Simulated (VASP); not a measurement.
Write the native input for VASP 6.6.1 that does the following.

| Item | Value |
| --- | --- |
| Task | single point |
| Functional | PBE |
| Dispersion | D3(BJ) |
| Potentials or basis | VASP PAW PBE potentials, release 64 (Mg) |
| Cutoff | 520 eV |
| k mesh | 12 × 12 × 1 |
| Occupations | methfessel-paxton, width 0.1 eV |
| Spin | no spin polarisation |
| Dipole correction | yes |
| Further INCAR settings | ALGO = Normal; EDIFF = 1e-06; NBANDS = 10; NELMDL = -8 |

The structure of Mg lies in POSCAR:

```
Mg
1.0
    3.0912745964      0.0000000000      0.0000000000
   -1.5456372982      2.6771223306      0.0000000000
    0.0000000000      0.0000000000     29.9906306631
Mg
3
Direct
    0.6666666667      0.3333333333      0.3667812166
    0.3333333333      0.6666666667      0.4548989574
    0.6666666667      0.3333333333      0.5415946605
```

These files were run (other wordings do the same):

INCAR

```
PREC     = Accurate       # precision mode
ENCUT    = 520            # plane-wave cutoff, eV
EDIFF    = 1E-6           # SCF threshold, eV
ISMEAR   = 1              # smearing method
SIGMA    = 0.1            # smearing width, eV
LREAL    = False          # projectors in reciprocal space
LASPH    = True           # aspherical terms in the spheres
NELM     = 120            # most SCF steps
ALGO     = Normal         # electronic algorithm
ISIF     = 2              # what is computed and relaxed
LWAVE    = False          # write WAVECAR
LCHARG   = False          # write CHGCAR
LDIPOL   = True         
IDIPOL   = 3            
DIPOL    = 0.5 0.5 0.454
GGA      = PE             # functional
IVDW     = 12             # dispersion correction
NBANDS   = 10             # bands
GGA_COMPAT= False        
NELMDL   = -8
```

KPOINTS

```
regular mesh
0
Gamma
  12 12 1
```

Potentials or basis: VASP PAW PBE potentials, release 64 (Mg).

The run is started by

```sh
$ cat potpaw_PBE.64/Mg/POTCAR > POTCAR
$ mpirun -np 1 vasp_std > vasp.out
```

It gave:

```
Largest force              : 0.098 eV/Å
Band gap on the k mesh     : zero (bands 3 and 4 overlap by 1.36 eV)
Dispersion energy per atom : -0.215 eV
```

Run time: 2 min on 1 thread of Intel Xeon 8481C, with other jobs on the host, peak memory 0.35 GiB.
